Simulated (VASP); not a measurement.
# Te31Pb33 (a cell with a defect) in VASP: single point with PBEsol

Aim: the single point of Te31Pb33 (a cell with a defect) with PBEsol.

All numbers are computed with VASP 6.6.1; they aren't measurements. Logs are shortened: lines on timing, memory, paths and dates and some standing lists are left out, and cuts for length are marked.

### 1 The cell of the first run

The cell holds a defect, 64 atoms: a = 12.880 Å, b = 12.880 Å, c = 12.880 Å, α = 90.00°, β = 90.00°, γ = 90.00°.

### 2 Single point, PBEsol, collinear spin

INCAR reads:

```
  PREC = Accurate
  ENCUT = 400
  EDIFF = 1E-6
  ISMEAR = -1
  SIGMA = 0.05
  LREAL = Auto
  LASPH = True
  NELM = 200
  ALGO = Normal
  ISIF = 2
  LWAVE = False
  LCHARG = False
  ISPIN = 2
  MAGMOM = 0 0 0 0 0 0 0 0 0 0 0 0 0 0 0 0 0 0 0 0 0 0 0 0 0 0 0 0 0 0 0 0.286 0 0 0 0.286 0 0 0 0.286 0 0.286 0 0.286 0 0 0 0 0 0 0.286 0.286 0 0 0 0 0 0 0 0 0 0 0 0
  LORBIT = 11
  GGA = PS
  ISYM = -1
  NBANDS = 366
  GGA_COMPAT = False
  KPAR = 1
```

KPOINTS reads:

```
explicit points
1
Reciprocal
  0.25000000   0.25000000   0.25000000 1
```

POSCAR reads:

```
Te31Pb33
1.0
   12.8800000000      0.0000000000      0.0000000000
    0.0000000000     12.8800000000      0.0000000000
    0.0000000000      0.0000000000     12.8800000000
Te Pb
31 33
Direct
    0.2488270000      0.0002500000      0.9992230000
    0.2501630000      0.9999620000      0.4995610000
    0.2477380000      0.4996410000      0.9765800000
    0.7488230000      0.0001960000      0.0009450000
    0.7505060000      0.0000740000      0.5009350000
    0.7482880000      0.5001970000      0.0014500000
    0.7732040000      0.5007080000      0.5019840000
    0.9982060000      0.2509340000      0.0003970000
    0.0006960000      0.2547880000      0.5003510000
    0.9983060000      0.7506690000      0.0011860000
    0.9966930000      0.7529050000      0.5012630000
    0.4981450000      0.2505200000      0.0028460000
    0.5004810000      0.2506730000      0.5028790000
    0.4981750000      0.7500730000      0.0026190000
    0.4967950000      0.7489680000      0.5026910000
    0.9975870000      0.0005940000      0.2508990000
    0.9988790000      0.0001560000      0.7509060000
    0.9945550000      0.5009630000      0.2532360000
    0.9994490000      0.5001180000      0.7501810000
    0.4974450000      0.0002320000      0.2523100000
    0.4987530000      0.9996990000      0.7521980000
    0.4917660000      0.5002010000      0.2579070000
    0.4964880000      0.4993970000      0.7551790000
    0.2470070000      0.2515610000      0.2530710000
    0.2483800000      0.2473210000      0.7532290000
    0.2468100000      0.7497320000      0.2490640000
    0.2494480000      0.7456050000      0.7489070000
    0.7469920000      0.2502330000      0.2515270000
    0.7484870000      0.2496590000      0.7513710000
    0.7468810000      0.7497880000      0.2515920000
    0.7493470000      0.7493040000      0.7515480000
    0.2804640000      0.4998580000      0.4692150000
    0.9995710000      0.0015650000      0.0009670000
    0.0027140000      0.0073620000      0.5008880000
    0.0001070000      0.5014220000      0.0007470000
    0.0290530000      0.5105270000      0.5029340000
    0.4991610000      0.0009400000      0.0026870000
    0.5020750000      0.0003400000      0.5023840000
    0.4998970000      0.5008990000      0.0060180000
    0.5267010000      0.4996080000      0.5102110000
    0.2491890000      0.2500830000      0.0034670000
    0.2531460000      0.2528760000      0.5070780000
    0.2484470000      0.7508460000      0.9959930000
    0.2428320000      0.7469580000      0.4963360000
    0.7488040000      0.2502400000      0.0013930000
    0.7534400000      0.2495980000      0.5013040000
    0.7484150000      0.7501790000      0.0009340000
    0.7467260000      0.7503780000      0.5006130000
    0.2474010000      0.0004710000      0.2476780000
    0.2487930000      0.9927390000      0.7470050000
    0.2396000000      0.5010710000      0.2229750000
    0.2467130000      0.4896440000      0.7206630000
    0.7471290000      0.9995070000      0.2506340000
    0.7487500000      0.9986770000      0.7501850000
    0.7437650000      0.4994480000      0.2498710000
    0.7489260000      0.4988370000      0.7496230000
    0.9970140000      0.2503360000      0.2507940000
    0.9979860000      0.2495990000      0.7500080000
    0.9964990000      0.7510660000      0.2506580000
    0.9997510000      0.7506210000      0.7515590000
    0.4968350000      0.2503850000      0.2534590000
    0.4991220000      0.2492850000      0.7531500000
    0.4963730000      0.7500990000      0.2528560000
    0.4989780000      0.7499870000      0.7527490000
```

Potentials or basis: VASP PAW PBE potentials, release 64 (Te, Pb_d).

On the command line:

```sh
cat potpaw_PBE.64/Te/POTCAR potpaw_PBE.64/Pb_d/POTCAR > POTCAR
mpirun -np 4 vasp_std > vasp.out
```

OUTCAR:

```text
PREC = Accurate
   ENCUT = 400
   EDIFF = 1E-6
   ISMEAR = -1
   LREAL = Auto
   LASPH = True
   NELM = 200
   ISIF = 2
   ISPIN = 2
   LORBIT = 11
   GGA = PS
   ISYM = -1

 ion  position               nearest neighbor table
   1  0.249  0.000  0.999-  49 3.20  33 3.21  43 3.21  41 3.22  37 3.22  50 3.25
   2  0.250  1.000  0.500-  50 3.19  34 3.19  49 3.24  38 3.24  42 3.26  44 3.26
   3  0.248  0.500  0.977-  51 3.18  35 3.20  41 3.23  43 3.25  39 3.27  52 3.30
   4  0.749  0.000  0.001-  37 3.22  53 3.22  47 3.22  45 3.22  33 3.23  54 3.23
   5  0.751  0.000  0.501-  38 3.20  54 3.21  46 3.21  48 3.22  53 3.22  34 3.25
   6  0.748  0.500  0.001-  39 3.20  55 3.20  45 3.22  47 3.22  35 3.24  56 3.24
[... 13 lines left out ...]
  20  0.497  0.000  0.252-  37 3.22  53 3.22  49 3.22  38 3.22  63 3.22  61 3.22
  21  0.499  1.000  0.752-  62 3.21  64 3.22  38 3.22  54 3.22  50 3.22  37 3.23
  22  0.492  0.500  0.258-  61 3.22  63 3.22  39 3.25  55 3.25  51 3.28  40 3.28  32 3.85
  23  0.496  0.499  0.755-  40 3.18  62 3.22  64 3.23  39 3.23  52 3.25  56 3.25
  24  0.247  0.252  0.253-  41 3.22  61 3.22  57 3.22  49 3.23  51 3.24  42 3.27
  25  0.248  0.247  0.753-  52 3.15  42 3.17  41 3.22  58 3.23  62 3.23  50 3.28
  26  0.247  0.750  0.249-  44 3.19  63 3.21  51 3.22  59 3.22  49 3.23  43 3.26
  27  0.249  0.746  0.749-  50 3.18  43 3.18  64 3.21  60 3.22  44 3.25  52 3.32
  28  0.747  0.250  0.252-  55 3.21  46 3.22  57 3.22  45 3.22  61 3.22  53 3.23
  29  0.748  0.250  0.751-  56 3.21  62 3.21  58 3.21  45 3.22  46 3.22  54 3.23
  30  0.747  0.750  0.252-  48 3.21  59 3.22  53 3.22  55 3.22  63 3.23  47 3.23
  31  0.749  0.749  0.752-  54 3.21  47 3.21  64 3.22  60 3.23  56 3.23  48 3.23
  32  0.280  0.500  0.469-  51 3.21  40 3.22  42 3.24  44 3.24  36 3.27  52 3.27  22 3.85
  33  1.000  0.002  0.001-   1 3.21   8 3.21  16 3.22  17 3.22   4 3.23  10 3.23
  34  0.003  0.007  0.501-   9 3.19   2 3.19  16 3.22  17 3.22   5 3.25  11 3.28
  35  0.000  0.501  0.001-   3 3.20  10 3.21   8 3.23  19 3.23   6 3.24  18 3.25
  36  0.029  0.511  0.503-  11 3.15  19 3.21  18 3.25  32 3.27   7 3.30   9 3.31  52 3.97  44 4.11

  37  0.499  0.001  0.003-  12 3.21  20 3.22   4 3.22   1 3.22  21 3.23  14 3.23
  38  0.502  0.000  0.502-   5 3.20  21 3.22  20 3.22  13 3.22  15 3.24   2 3.24
  39  0.500  0.501  0.006-   6 3.20  14 3.21  12 3.23  23 3.23  22 3.25   3 3.27
  40  0.527  0.500  0.510-   7 3.18  23 3.18  32 3.22  13 3.23  15 3.24  22 3.28
  41  0.249  0.250  0.003-  12 3.21  24 3.22   1 3.22  25 3.22   8 3.23   3 3.23
  42  0.253  0.253  0.507-  25 3.17  13 3.19  32 3.24   9 3.25   2 3.26  24 3.27  52 4.11
  43  0.248  0.751  0.996-  27 3.18   1 3.21  14 3.22  10 3.22   3 3.25  26 3.26
  44  0.243  0.747  0.496-  11 3.17  26 3.19  32 3.24  27 3.25   2 3.26  15 3.27  36 4.11
  45  0.749  0.250  0.001-   8 3.21   6 3.22  29 3.22   4 3.22  28 3.22  12 3.23
  46  0.753  0.250  0.501-   9 3.19   5 3.21  28 3.22  29 3.22   7 3.24  13 3.26
  47  0.748  0.750  0.001-  31 3.21  10 3.22   6 3.22   4 3.22  14 3.22  30 3.23
  48  0.747  0.750  0.501-  30 3.21   5 3.22  15 3.22  11 3.22  31 3.23   7 3.23
  49  0.247  0.000  0.248-   1 3.20  16 3.22  20 3.22  26 3.23  24 3.23   2 3.24
  50  0.249  0.993  0.747-  27 3.18   2 3.19  17 3.22  21 3.22   1 3.25  25 3.28
  51  0.240  0.501  0.223-   3 3.18  18 3.18  32 3.21  26 3.22  24 3.24  22 3.28
  52  0.247  0.490  0.721-  25 3.15  19 3.21  23 3.25  32 3.27   3 3.30  27 3.32  36 3.97  42 4.11

  53  0.747  1.000  0.251-  20 3.22   4 3.22  30 3.22   5 3.22  16 3.23  28 3.23
  54  0.749  0.999  0.750-   5 3.21  31 3.21  21 3.22  17 3.22   4 3.23  29 3.23
  55  0.744  0.499  0.250-   6 3.20  28 3.21  30 3.22  18 3.23  22 3.25   7 3.27
  56  0.749  0.499  0.750-   7 3.20  29 3.21  31 3.23  19 3.23   6 3.24  23 3.25
  57  0.997  0.250  0.251-   9 3.22  16 3.22  24 3.22  28 3.22   8 3.23  18 3.23
  58  0.998  0.250  0.750-  17 3.21  29 3.21   9 3.22   8 3.23  25 3.23  19 3.23
  59  0.996  0.751  0.251-  10 3.21  16 3.21  30 3.22  18 3.22  26 3.22  11 3.23
  60  1.000  0.751  0.752-  17 3.21  10 3.22  27 3.22  11 3.22  31 3.23  19 3.23
  61  0.497  0.250  0.253-  13 3.21  24 3.22  22 3.22  20 3.22  28 3.22  12 3.23
  62  0.499  0.249  0.753-  29 3.21  21 3.21  12 3.22  23 3.22  13 3.22  25 3.23
  63  0.496  0.750  0.253-  26 3.21  15 3.22  22 3.22  20 3.22  14 3.22  30 3.23
  64  0.499  0.750  0.753-  27 3.21  21 3.22  14 3.22  15 3.22  31 3.22  23 3.23

IMPORTANT INFORMATION: All symmetrisations will be switched off!
NOSYMM: (Re-)initialisation of all symmetry stuff for point group C_1.

----------------------------------------------------------------------------------------

                                     Primitive cell

  volume of cell :    2136.7199

  direct lattice vectors                    reciprocal lattice vectors
    12.880000000  0.000000000  0.000000000     0.077639752  0.000000000  0.000000000
     0.000000000 12.880000000  0.000000000     0.000000000  0.077639752  0.000000000
     0.000000000  0.000000000 12.880000000     0.000000000  0.000000000  0.077639752

  length of vectors
    12.880000000 12.880000000 12.880000000     0.077639752  0.077639752  0.077639752

  position of ions in fractional coordinates (direct lattice)
     0.248827000  0.000250000  0.999223000
[... 181 lines left out ...]
  volume/ion in A,a.u.               =      33.39       225.30
  Fermi-wavevector in a.u.,A,eV,Ry     =   1.099894  2.078497 16.459862  1.209766
  Thomas-Fermi vector in A             =   2.236296
   LORBIT       =     11    0 simple, 1 ext, 2 COOP (PROOUT), +10 PAW based schemes
   GGA     = PS    functional components
   LHFCALC =     F    Hartree Fock is set to
   AEXX    =    0.0000 exact exchange contribution
   IVDW    =     0    specifies the selected vdW correction
   LEPSILON=     F    determine dielectric tensor
   LRPA    =     F    only Hartree local field effects (RPA)
 spin polarized calculation
  energy-cutoff  :      400.00
  volume of cell :     2136.72
 maximum number of plane-waves:     38781
 NGX is ok and might be reduce to    84

 number of electron     648.0000032 magnetization       0.0014382

 Free energy of the ion-electron system (eV)
  ---------------------------------------------------
  ext. energy  EPLUGINS =         0.00000000
  ---------------------------------------------------
  free energy    TOTEN  =      -262.84885945 eV

  energy without entropy =     -262.81741135  energy(sigma->0) =     -262.83313540

 E-fermi :   5.9354     XC(G=0):  -9.5268

 val. band max:        5.7675647558   @ k =   0.2500   0.2500   0.2500
 cond. band min:       6.1004412604   @ k =   0.2500   0.2500   0.2500
 fundamental gap:      0.3328765045
 Fermi energy:         5.9354252071

 spin component 1

 k-point     1 :       0.2500    0.2500    0.2500
  band No.  band energies     occupation
      1     -11.1252      1.00000
      2     -11.1218      1.00000
      3     -11.1191      1.00000
      4     -11.1105      1.00000
      5     -11.1083      1.00000
      6     -11.1075      1.00000
[... 328 lines left out ...]
    335       7.1830      0.00000
    336       7.1966      0.00000
 Fermi energy:         5.9354252071

 spin component 2

 k-point     1 :       0.2500    0.2500    0.2500
  band No.  band energies     occupation
      1     -11.1252      1.00000
      2     -11.1218      1.00000
      3     -11.1191      1.00000
      4     -11.1105      1.00000
      5     -11.1083      1.00000
      6     -11.1075      1.00000
[... 328 lines left out ...]
    335       7.1830      0.00000
    336       7.1966      0.00000
 [bands above 336 left out]

------------------------ aborting loop because EDIFF is reached ----------------------------------------

  FORCE on cell =-STRESS in cart. coord.  units (eV):
  Direction    XX          YY          ZZ          XY          YZ          ZX
  --------------------------------------------------------------------------------------
  -------------------------------------------------------------------------------------
  Total       -1.5810102     -1.2235492     -1.5413686     -0.4749408     -0.4904037      0.6255185
  in kB       -1.1854894     -0.9174542     -1.1557649     -0.3561250     -0.3677195      0.4690327
  external PRESSURE =      -1.0862362 kB  Pullay stress =       0.0000000 kB

 VOLUME and BASIS-vectors are now :
 -----------------------------------------------------------------------------
  energy-cutoff  :      400.00
  volume of cell :     2136.72
      direct lattice vectors                 reciprocal lattice vectors
    12.880000000  0.000000000  0.000000000     0.077639752  0.000000000  0.000000000
     0.000000000 12.880000000  0.000000000     0.000000000  0.077639752  0.000000000
     0.000000000  0.000000000 12.880000000     0.000000000  0.000000000  0.077639752

 POSITION                                       TOTAL-FORCE (eV/Angst)
 -----------------------------------------------------------------------------------
      3.20489      0.00322     12.86999        -0.000235      0.001441     -0.003944
      3.22210     12.87951      6.43435         0.000215     -0.002016      0.000663
      3.19087      6.43538     12.57835         0.000666      0.006456     -0.000536
      9.64484      0.00252      0.01217        -0.001310     -0.001390      0.001812
      9.66652      0.00095      6.45204        -0.000326      0.000344     -0.003599
      9.63795      6.44254      0.01868        -0.000730     -0.001151     -0.000521
[... 56 lines left out ...]
      6.39328      9.66128      3.25679        -0.001054     -0.003512     -0.001581
      6.42684      9.65983      9.69541         0.004189     -0.001554     -0.001726
 -----------------------------------------------------------------------------------
    total drift:                               -0.042967      0.015390      0.032398

  FREE ENERGIE OF THE ION-ELECTRON SYSTEM (eV)
  ---------------------------------------------------
  free  energy   TOTEN  =      -262.8488594540 eV

  energy  without entropy=     -262.8174113541  energy(sigma->0) =     -262.83313540

 total charge

# of ion       s       p       d       tot
------------------------------------------
    1        1.377   1.989   0.020   3.386
    2        1.384   1.966   0.021   3.372
    3        1.387   1.959   0.021   3.367
    4        1.377   1.988   0.019   3.385
    5        1.377   1.989   0.020   3.386
    6        1.377   1.989   0.019   3.385
[... 56 lines left out ...]
   63        1.447   0.591   9.830  11.869
   64        1.445   0.592   9.830  11.868
--------------------------------------------------
tot         90.230  81.504 324.947 496.682

 magnetization (x)

# of ion       s       p       d       tot
------------------------------------------
    1        0.000   0.000  -0.000   0.000
    2       -0.000   0.000   0.000   0.000
    3       -0.000  -0.000   0.000  -0.000
    4        0.000   0.000  -0.000   0.000
    5        0.000   0.000  -0.000   0.000
    6        0.000   0.000  -0.000   0.000
[... 56 lines left out ...]
   63       -0.000   0.000   0.000   0.000
   64       -0.000   0.000   0.000  -0.000
--------------------------------------------------
tot         -0.000   0.000  -0.000  -0.000
```

Wall time 17 min (4 MPI ranks of Intel Xeon Platinum 8488C (Sapphire Rapids), shared host); peak memory 0.68 GiB.

Results:

| Item | Value |
| --- | --- |
| Free energy | -262.8489 eV |
| Pressure | -0.1 GPa |
| Largest force | 0.022 eV/Å |
| Net moment | 0.00 μB per cell |
| Valence electrons inside the program's atomic spheres | Te 3.39, 3.37, 3.38 (each value once); Pb 12.00, 11.87, 11.86, 11.89, 11.88 (each value once) |

Forces in eV/Å, atoms in the order of the input:
```
Te   0.000  0.001 -0.004
Te   0.000 -0.002  0.001
Te   0.001  0.006 -0.001
Te  -0.001 -0.001  0.002
Te   0.000  0.000 -0.004
Te  -0.001 -0.001 -0.001
Te  -0.003 -0.001 -0.003
Te  -0.001  0.002 -0.001
Te   0.004  0.002  0.003
Te   0.000 -0.003 -0.004
Te  -0.005  0.021  0.000
Te  -0.005  0.000 -0.002
Te   0.005 -0.004  0.001
Te  -0.003  0.002  0.002
Te  -0.002  0.006  0.005
Te   0.000  0.000  0.003
Te  -0.002 -0.002 -0.001
Te  -0.001  0.009  0.001
Te  -0.003  0.001  0.007
Te   0.000 -0.003  0.004
Te  -0.001  0.001 -0.003
Te   0.007  0.004 -0.006
Te  -0.004 -0.009 -0.001
Te  -0.002 -0.004  0.005
Te  -0.003 -0.017  0.002
Te   0.001  0.007 -0.007
Te  -0.008 -0.008 -0.004
Te   0.002  0.002  0.006
Te  -0.001  0.000  0.001
Te   0.001 -0.001  0.004
Te   0.003  0.004  0.001
Pb  -0.004  0.000  0.007
Pb   0.000  0.000  0.000
Pb  -0.002 -0.004 -0.001
Pb   0.004 -0.002  0.001
Pb   0.004 -0.018 -0.005
Pb   0.002 -0.003 -0.003
Pb   0.000 -0.004  0.001
Pb  -0.003  0.001 -0.001
Pb  -0.003  0.008 -0.004
Pb  -0.002  0.002 -0.013
Pb  -0.009  0.005 -0.003
Pb   0.002 -0.006  0.009
Pb   0.010 -0.004  0.006
Pb   0.002 -0.003  0.001
Pb  -0.002  0.003 -0.002
Pb  -0.002  0.002  0.000
Pb   0.000 -0.005  0.001
Pb   0.001 -0.009  0.000
Pb   0.003  0.012  0.004
Pb   0.003 -0.004  0.005
Pb   0.005  0.013 -0.002
Pb   0.002  0.000 -0.002
Pb  -0.001  0.000  0.002
Pb   0.001  0.000  0.004
Pb  -0.001  0.003 -0.003
Pb  -0.002  0.002 -0.004
Pb   0.008  0.002  0.002
Pb   0.005 -0.003 -0.002
Pb  -0.002 -0.001  0.000
Pb   0.004  0.004 -0.003
Pb  -0.005  0.002  0.000
Pb  -0.001 -0.004 -0.002
Pb   0.004 -0.002 -0.002
```

Caveat: the PAW data sets were made with another functional, which shifts forces and pressure a little; spin-orbit coupling is left out, which moves the levels of the heavy elements.
